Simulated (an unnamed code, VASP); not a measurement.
**Mo in VASP and in the unnamed code**

```
Mo
1.0
     4.65511    0.00000    0.00000
    -2.32755    4.03144    0.00000
     0.00000    0.00000    2.54756
Mo
3
Direct
  0.00000 0.00000 0.00000
  0.33333 0.66667 0.50000
  0.66667 0.33333 0.50000
```

Alike in both runs: task single point; functional r2SCAN; k mesh 9 × 9 × 14; occupations fermi-dirac, width 0.1 eV; no spin polarisation.

|  | VASP | unnamed code |
| --- | --- | --- |
| version | VASP 6.6.1 | unnamed code |
| potentials or method | VASP PAW PBE potentials, release 64 (Mo_sv) | plane waves (500 eV) with PAW, scalar-relativistic |
| plane-wave cutoff (eV) | 520 | 500 |
| valence electrons in the cell | 42 | 42 |

The unnamed code gave:

```
pressure (GPa)                                                : 0.1
traceless stress, the component that is largest in VASP (GPa) : -1.02
```

**Question.** Which values does VASP return?

**Answer.** Pressure (GPa): 1.1; traceless stress, the component that is largest in VASP (GPa): -0.76.

VASP's potentials were made for PBE, not for r2SCAN. The functional is the same, so the differences come from potentials, cutoffs and numerics.

Time and hardware:

- unnamed code: 20 s of wall time on 1 thread of an Intel Xeon Platinum 8259CL (Skylake/Cascade Lake), started by `dft run input.yaml --threads 1 --pin off --max-ram 3584MiB --backend cpu --events-out ev --progress --plain --runs-dir out`.

Each time is that of a single run on a shared host, so it is rough. A time includes anything else that the run computed. The unnamed code was a development build.
